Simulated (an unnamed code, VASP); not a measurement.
# SnO in VASP and in the unnamed code

```xyz
4
Lattice="3.8020 0.0000 0.0000 0.0000 3.8020 0.0000 0.0000 0.0000 4.8360" Properties=species:S:1:pos:R:3 pbc="T T T"
Sn    0.1061    1.7949    1.1534
Sn    1.9010    0.0000    3.6826
O     0.0000    0.0000    0.0000
O     1.9010    1.9010    0.0000
```

Alike in both runs: task single point; functional PBE; dispersion D3(BJ); k mesh 12 × 12 × 10; occupations gaussian, width 0.15 eV; no spin polarisation.

|  | VASP | unnamed code |
| --- | --- | --- |
| version | VASP 6.6.1 | unnamed code |
| potentials or method | VASP PAW PBE potentials, release 64 (Sn_d, O) | scalar-relativistic, plane waves, PAW |
| plane-wave cutoff (eV) | 520 | 420 |
| valence electrons in the cell | 40 | 40 |

The unnamed code gave:

| Item | Value |
| --- | --- |
| gap on the k mesh at the Fermi level (eV) | none |
| pressure (GPa) | 2.7 |
| traceless stress, the component that is largest in VASP (GPa) | 1.45 |
| rms of the force components (eV/Å) | 0.337 |

**Question.** Which values does VASP return?

**Answer.** gap on the k mesh at the Fermi level (eV): none; pressure (GPa): 2.9; traceless stress, the component that is largest in VASP (GPa): 1.51; rms of the force components (eV/Å): 0.366.

Atom by atom the forces differ by 0.037 eV/Å (rms over components). A gap of «none» marks a metal or a gap that the smearing closes.

Cost of the runs:

|  | VASP | unnamed code |
| --- | --- | --- |
| wall time | not given | 12 s |
| run on | 1 core | 2 threads |
| processor | virtual AMD Turin | AMD EPYC 9R45 (Zen 5) |
| launch command | `mpirun -np 1 vasp_std > vasp.out` | `dft run input.yaml --threads 2 --pin off --max-ram 5120MiB --backend cpu --events-out ev --progress --plain --runs-dir out` |

Each time is that of a single run on a host shared with other jobs, which can slow it. A run may also have computed things that aren't shown. The unnamed code was a development build. These times show the scale of the cost.
